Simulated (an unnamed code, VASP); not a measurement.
## GeSb4Te7 in VASP and in the unnamed code

```
Ge Sb Te
1.0
     4.31963    0.00000    0.00000
    -2.15982    3.74091    0.00000
     0.00000    0.00000   24.57571
Ge Sb Te
1 4 7
Direct
  0.00000 0.00000 0.50000
  0.66667 0.33333 0.91871
  0.33333 0.66667 0.34876
  0.33333 0.66667 0.08129
  0.66667 0.33333 0.65124
  0.33333 0.66667 0.84918
  0.66667 0.33333 0.15082
  0.00000 0.00000 0.72049
  0.66667 0.33333 0.43100
  0.33333 0.66667 0.56900
  0.00000 0.00000 0.00000
  0.00000 0.00000 0.27951
```

Alike in both runs: functional PBE; k mesh 10 × 10 × 2; occupations gaussian, width 0.05 eV; no spin polarisation.

The unnamed code relaxed the structure, and its values are those at the end. VASP's run is a single point on that final structure, the one shown.

|  | VASP | unnamed code |
| --- | --- | --- |
| version | VASP 6.6.1 | unnamed code |
| potentials or method | VASP PAW PBE potentials, release 64 (Ge_d, Sb, Te) | scalar-relativistic, plane waves, PAW |
| plane-wave cutoff (eV) | 500 | 420 |
| valence electrons in the cell | 76 | 186 |

```csv
,VASP,unnamed code,unnamed code less VASP
gap on the k mesh at the Fermi level (eV),0.36,0.37,+0.008
least direct gap on the mesh (eV),0.36,0.37,+0.008
pressure (GPa),0.0,0.0,+0.01
rms of the force components (eV/Å),0.010,0.001,-0.0090
```

The functional is the same, so the differences come from potentials, cutoffs and numerics. VASP's potentials hold 76 valence electrons a cell and the unnamed code's 186, so a difference there can come from the potentials and not from the codes.

Spin-orbit coupling is off throughout.

How long it took:

- unnamed code: 93 s of wall time on 4 threads of an Intel Xeon 6975P-C (Granite Rapids), started by `dft run input.yaml --threads 4 --pin off --max-ram 10240MiB --backend cpu --events-out ev --progress --plain --runs-dir out`.

Each time is that of a single run on a shared host, so it is rough. The unnamed code's time covers its whole relaxation, of 7 steps. The unnamed code was a development build. These times show the scale of the cost.
